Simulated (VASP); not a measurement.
# Al3BN2 in VASP: further runs

Runs on Al3BN2. Level: PBE. Tasks: single point.

Everything below comes from runs of VASP 6.6.1. Logs are shortened: lines on timing, memory, paths and dates and some standing lists are left out, and cuts for length are marked.

### Step 1. The cell of the first run

The typed cell holds 6 atoms: a = 5.110 Å, b = 5.110 Å, c = 2.747 Å, α = 90.00°, β = 90.00°, γ = 120.00°.

### Step 2. Single point, PBE

Input file INCAR:

```
PREC = Accurate
ENCUT = 600
EDIFF = 1E-6
ISMEAR = 0
SIGMA = 0.15
LREAL = F
LASPH = T
NELM = 120
ALGO = Normal
ISIF = 2
LWAVE = F
LCHARG = F
GGA = PE
NBANDS = 20
GGA_COMPAT = F
```

Input file KPOINTS:

```
Automatic mesh
0
Gamma
  3 3 3
```

Input file POSCAR:

```
Al3BN2
1.0
    5.1104854044      0.0000000000      0.0000000000
   -2.5552427022      4.4258101859      0.0000000000
    0.0000000000      0.0000000000      2.7474562044
Al B N
3 1 2
Direct
    0.0000000000      0.5000000000      1.0283162596
    0.5000000000      0.0000000000      1.0283162596
    0.5000000000      0.5000000000      1.0283162596
    0.0000000000      0.0000000000      0.0281995181
    0.6666666667      0.3333333333      0.5284233066
    0.3333333333      0.6666666667      0.5284233066
```

Potentials or basis: VASP PAW PBE potentials, release 64 (Al, B, N).

Started as:

```sh
$ cat potpaw_PBE.64/Al/POTCAR potpaw_PBE.64/B/POTCAR potpaw_PBE.64/N/POTCAR > POTCAR
$ mpirun -np 1 vasp_std > vasp.out
```

OUTCAR:

```text
PREC = Accurate
   ENCUT = 600
   EDIFF = 1E-6
   ISMEAR = 0
   LREAL = F
   LASPH = T
   NELM = 120
   ISIF = 2
   GGA = PE

 ion  position               nearest neighbor table
   1  0.000  0.500  0.028-   5 2.02   6 2.02   5 2.02   6 2.02   3 2.56   3 2.56   2 2.56   2 2.56
                             4 2.56   4 2.56
   2  0.500  0.000  0.028-   5 2.02   6 2.02   5 2.02   6 2.02   1 2.56   3 2.56   3 2.56   1 2.56
                             4 2.56   4 2.56
   3  0.500  0.500  0.028-   5 2.02   6 2.02   5 2.02   6 2.02   1 2.56   1 2.56   2 2.56   2 2.56
                             4 2.56   4 2.56
   4  0.000  0.000  0.028-   2 2.56   2 2.56   3 2.56   1 2.56   1 2.56   3 2.56
   5  0.667  0.333  0.528-   1 2.02   2 2.02   3 2.02   1 2.02   2 2.02   3 2.02
   6  0.333  0.667  0.528-   1 2.02   2 2.02   3 2.02   1 2.02   2 2.02   3 2.02

  LATTYP: Found a hexagonal cell.
 ALAT       =     5.1104854044
 C/A-ratio  =     0.5376115940

  Lattice vectors:

 A1 = (   5.1104854044,   0.0000000000,   0.0000000000)
 A2 = (  -2.5552427022,   4.4258101859,   0.0000000000)
 A3 = (   0.0000000000,   0.0000000000,   2.7474562044)

Analysis of symmetry for initial positions (statically):
=====================================================================
 Subroutine PRICEL returns:
 Original cell was already a primitive cell.

 Routine SETGRP: Setting up the symmetry group for a
 hexagonal supercell.

 Subroutine GETGRP returns: Found 12 space group operations
 (whereof 12 operations were pure point group operations)
 out of a pool of 24 trial point group operations.

The static configuration has the point symmetry C_6v.

Analysis of symmetry for dynamics (positions and initial velocities):
=====================================================================
 Subroutine PRICEL returns:
 Original cell was already a primitive cell.

 Routine SETGRP: Setting up the symmetry group for a
 hexagonal supercell.

 Subroutine GETGRP returns: Found 12 space group operations
 (whereof 12 operations were pure point group operations)
 out of a pool of 24 trial point group operations.

The dynamic configuration has the point symmetry C_6v.

 Subroutine INISYM returns: Found 12 space group operations
 (whereof 12 operations are pure point group operations),
 and found     1 'primitive' translations

----------------------------------------------------------------------------------------
[... 84 lines left out ...]
   EDIFFG = 0.1E-04   stopping-criterion for IOM
   NSW    =      0    number of steps for IOM
   IBRION =     -1    ionic relax: 0-MD 1-quasi-New 2-CG
   NFREE  =      0    steps in history (QN), initial steepest desc. (CG)
   ISIF   =      2    stress and relaxation
   ISYM   =      2    0-nonsym 1-usesym 2-fastsym
   POTIM  = 0.5000    time-step for ionic-motion
   TEBEG  =    0.0;   TEEND  =   0.0 temperature during run
   PSTRESS=    0.0 pullay stress
   NELECT =      22.0000    total number of electrons
   NUPDOWN=      -1.0000    fix difference up-down
   EMIN   =  10.00;   EMAX   =-10.00  energy-range for DOS
   EFERMI =   0.00;   METHOD = LEGACY
   ISMEAR =     0;   SIGMA  =   0.15  broadening in eV -4-tet -1-fermi 0-gaus
   EFERMI_NEDOS =   21; number of points for ismear=-14 and -15
   IALGO  =     38    algorithm
   IMIX   =      4    mixing-type and parameters
     AMIX     =   0.40;   BMIX     =  1.00
     AMIX_MAG =   1.60;   BMIX_MAG =  1.00
  volume/ion in A,a.u.               =      10.36        69.89
  Fermi-wavevector in a.u.,A,eV,Ry     =   1.158121  2.188531 18.248726  1.341244
  Thomas-Fermi vector in A             =   2.294726
   LORBIT       =      0    0 simple, 1 ext, 2 COOP (PROOUT), +10 PAW based schemes
   GGA     = PE    functional components
   LHFCALC =     F    Hartree Fock is set to
   AEXX    =    0.0000 exact exchange contribution
   IVDW    =     0    specifies the selected vdW correction
   LEPSILON=     F    determine dielectric tensor
   LRPA    =     F    only Hartree local field effects (RPA)
 non-spin polarized calculation
 Gauss-broadening in eV      SIGMA  =   0.15
  energy-cutoff  :      600.00
  volume of cell :       62.14
 maximum number of plane-waves:      2099
 NGX is ok and might be reduce to    42
   NGX = 21   NGY = 21   NGZ = 11

 number of electron      22.0000000 magnetization

 Free energy of the ion-electron system (eV)
  ---------------------------------------------------
  ext. energy  EPLUGINS =         0.00000000
  ---------------------------------------------------
  free energy    TOTEN  =       -35.10232126 eV

  energy without entropy =      -35.09074229  energy(sigma->0) =      -35.09653177

 E-fermi :   8.2997     XC(G=0): -11.1679

 val. band max:        8.2294140762   @ k =   0.0000   0.0000   0.0000
 cond. band min:       8.4207571695   @ k =   0.3333   0.3333   0.3333
 fundamental gap:      0.1913430932
 Fermi energy:         8.2997247048

 k-point     1 :       0.0000    0.0000    0.0000
  band No.  band energies     occupation
      1      -9.4440      2.00000
      2      -7.5538      2.00000
      3       0.6698      2.00000
      4       0.6698      2.00000
      5       1.3488      2.00000
      6       2.4847      2.00000
[... 127 lines left out ...]
     19      16.1510      0.00000
     20      17.0065      0.00000

------------------------ aborting loop because EDIFF is reached ----------------------------------------

  FORCE on cell =-STRESS in cart. coord.  units (eV):
  Direction    XX          YY          ZZ          XY          YZ          ZX
  --------------------------------------------------------------------------------------
  -------------------------------------------------------------------------------------
  Total        0.0038648      0.0038648     -0.3026167      0.0000000     -0.0000000      0.0000000
  in kB        0.0996451      0.0996451     -7.8022129      0.0000000     -0.0000000      0.0000000
  external PRESSURE =      -2.5343075 kB  Pullay stress =       0.0000000 kB

 VOLUME and BASIS-vectors are now :
 -----------------------------------------------------------------------------
  energy-cutoff  :      600.00
  volume of cell :       62.14
      direct lattice vectors                 reciprocal lattice vectors
     5.110485404  0.000000000  0.000000000     0.195676129  0.112973666  0.000000000
    -2.555242702  4.425810186  0.000000000     0.000000000  0.225947331  0.000000000
     0.000000000  0.000000000  2.747456204     0.000000000  0.000000000  0.363973045

 POSITION                                       TOTAL-FORCE (eV/Angst)
 -----------------------------------------------------------------------------------
     -1.27762      2.21291      0.07780         0.000000      0.000000      0.001537
      2.55524      0.00000      0.07780         0.000000      0.000000      0.001537
      1.27762      2.21291      0.07780         0.000000     -0.000000      0.001537
      0.00000      0.00000      0.07748         0.000000     -0.000000      0.003664
      2.55524      1.47527      1.45182        -0.000000      0.000000     -0.004138
     -0.00000      2.95054      1.45182         0.000000     -0.000000     -0.004138
 -----------------------------------------------------------------------------------
    total drift:                                0.000000      0.000000     -0.000218

  FREE ENERGIE OF THE ION-ELECTRON SYSTEM (eV)
  ---------------------------------------------------
  free  energy   TOTEN  =       -35.1023212603 eV

  energy  without entropy=      -35.0907422864  energy(sigma->0) =      -35.09653177
```

stdout:

```text
POSCAR found type information on POSCAR AlB N
 POSCAR found :  3 types and       6 ions
 scaLAPACK will be used
 LDA part: xc-table for (Slater+PW92), standard interpolation
 POSCAR, INCAR and KPOINTS ok, starting setup
 FFT: planning ... GRIDC
 FFT: planning ... GRID_SOFT
 FFT: planning ... GRID
 WAVECAR not read
 entering main loop
```

Wall time 20 s (1 thread of Intel Xeon 8259CL, shared host); peak memory 0.19 GiB.

What came out:

| Item | Value |
| --- | --- |
| Free energy | -35.1023 eV |
| Pressure | -0.3 GPa |
| Largest force | 0.004 eV/Å |
| Band gap on the k mesh | 0.19 eV, indirect (least direct gap 0.55 eV) |

Forces in eV/Å, atoms in the order of the input:
```
Al   0.000  0.000  0.002
Al   0.000  0.000  0.002
Al   0.000  0.000  0.002
B    0.000  0.000  0.004
N    0.000  0.000 -0.004
N    0.000  0.000 -0.004
```

Caveat: the k points lie up to 0.76 Å⁻¹ apart. A k mesh can miss the band edges.

### Step 3. Single point, PBE

This run uses another cell than the first one, of 10.61 Å³/atom, 1.025 times its volume.

Input file INCAR:

```
SYSTEM = Al3BN2
  ALGO = Normal
  EDIFF = 1E-6
  ENCUT = 600
  GGA = PE
  GGA_COMPAT = .FALSE.
  ISIF = 2
  ISMEAR = 0
  LASPH = .TRUE.
  LCHARG = .FALSE.
  LREAL = .FALSE.
  LWAVE = .FALSE.
  NBANDS = 20
  NELM = 120
  PREC = Accurate
  SIGMA = 0.15
```

Input file KPOINTS:

```
k-points
0
G
  3 3 4
  0 0 0
```

Input file POSCAR:

```
Al3BN2
1.0
    5.3129227432     -0.0000000029      0.0000000000
   -2.6564613691      4.6011260654      0.0000000000
    0.0000000000      0.0000000000      2.6045286100
Al B N
3 1 2
Direct
    0.5000000000      0.0000000000      0.5000000000
    0.5000000000      0.5000000000      0.5000000000
    0.0000000000      0.5000000000      0.5000000000
    0.0000000000      0.0000000000      0.0000000000
    0.3333333333      0.6666666667      0.0000000000
    0.6666666667      0.3333333333      0.0000000000
```

Potentials or basis: VASP PAW PBE potentials, release 64 (Al, B, N).

Started as:

```sh
$ cat potpaw_PBE.64/Al/POTCAR potpaw_PBE.64/B/POTCAR potpaw_PBE.64/N/POTCAR > POTCAR
$ mpirun -np 1 vasp_std > vasp.out
```

It took 28 s on 1 thread of Intel Xeon 8259CL, shared host; peak memory 0.19 GiB.

It converged, with:

```yaml
Free_energy: -33.4575 eV
Pressure: -0.3 GPa
Band_gap_on_the_k_mesh: zero (band 11 reaches 9.47 eV, above the bottom of band 12 at 9.34 eV)
```

Stress tensor (GPa, compression positive):
```
-0.20  0.00  0.00
 0.00 -0.20  0.00
 0.00  0.00 -0.58
```

Levels at points of the mesh, in eV from the Fermi level:
| k point | band 8 | band 9 | band 10 | band 11 | band 12 | band 13 | band 14 | band 15 |
| --- | --- | --- | --- | --- | --- | --- | --- | --- |
| (0.00, 0.00, 0.00) | -3.38 | -3.15 | -1.62 | -1.62 | 1.30 | 4.98 | 4.98 | 5.45 |
| (0.00, 0.00, 0.50) | -5.03 | -3.95 | -3.18 | 0.09 | 0.09 | 0.39 | 0.39 | 1.00 |

Caveat: the k points lie up to 0.60 Å⁻¹ apart.
